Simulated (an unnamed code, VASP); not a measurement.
One calculation of W, two programs

```
W
1.0
     3.43569    0.00000    0.00000
    -1.71784    2.97539    0.00000
     0.00000    0.00000   15.94596
W
6
Direct
  0.00000 0.00000 0.75000
  0.33333 0.66667 0.91667
  0.66667 0.33333 0.08333
  0.00000 0.00000 0.25000
  0.66667 0.33333 0.41667
  0.33333 0.66667 0.58333
```

Alike in both runs: task relaxation of cell and atoms; functional PBE; k mesh 6 × 6 × 1; occupations gaussian, width 0.1 eV; no spin polarisation.

|  | VASP | unnamed code |
| --- | --- | --- |
| version | VASP 6.6.1 | unnamed code |
| potentials or method | VASP PAW PBE potentials, release 64 (W_sv) | scalar-relativistic, plane waves, PAW |
| plane-wave cutoff (eV) | 600 | 420 |
| valence electrons in the cell | 84 | 84 |

The unnamed code gave:

```
gap on the k mesh at the Fermi level, each at its own relaxed structure (eV)  : none
relaxed volume (Å³/atom)                                                      : 16.49
relaxed length of the cell vector where the two differ most in proportion (Å) : 12.986
```

Q: Estimate VASP's values.

A: gap on the k mesh at the Fermi level, each at its own relaxed structure (eV): none; relaxed volume (Å³/atom): 16.52; relaxed length of the cell vector where the two differ most in proportion (Å): 13.003.

A gap of «none» marks a metal or a gap that the smearing closes.

The k mesh is coarse, so the values compare programs but aren't converged. Neither program's run includes spin-orbit coupling. Noted on VASP's run: the volume moved by over 15 %.

How long it took:

|  | VASP | unnamed code |
| --- | --- | --- |
| wall time | not given | 53 s |
| run on | 1 core | 1 thread |
| processor | Intel Xeon 8259CL | Intel Xeon at 2.5 GHz (Skylake/Cascade Lake) |
| launch command | `mpirun -np 1 vasp_std > vasp.out` | `dft run input.yaml --threads 1 --pin off --max-ram 2560MiB --backend cpu --events-out ev --progress --plain --runs-dir out` |

Each time is that of a single run on a host shared with other jobs, which can slow it. The unnamed code's time covers its whole relaxation, of 8 steps. The unnamed code was a development build.
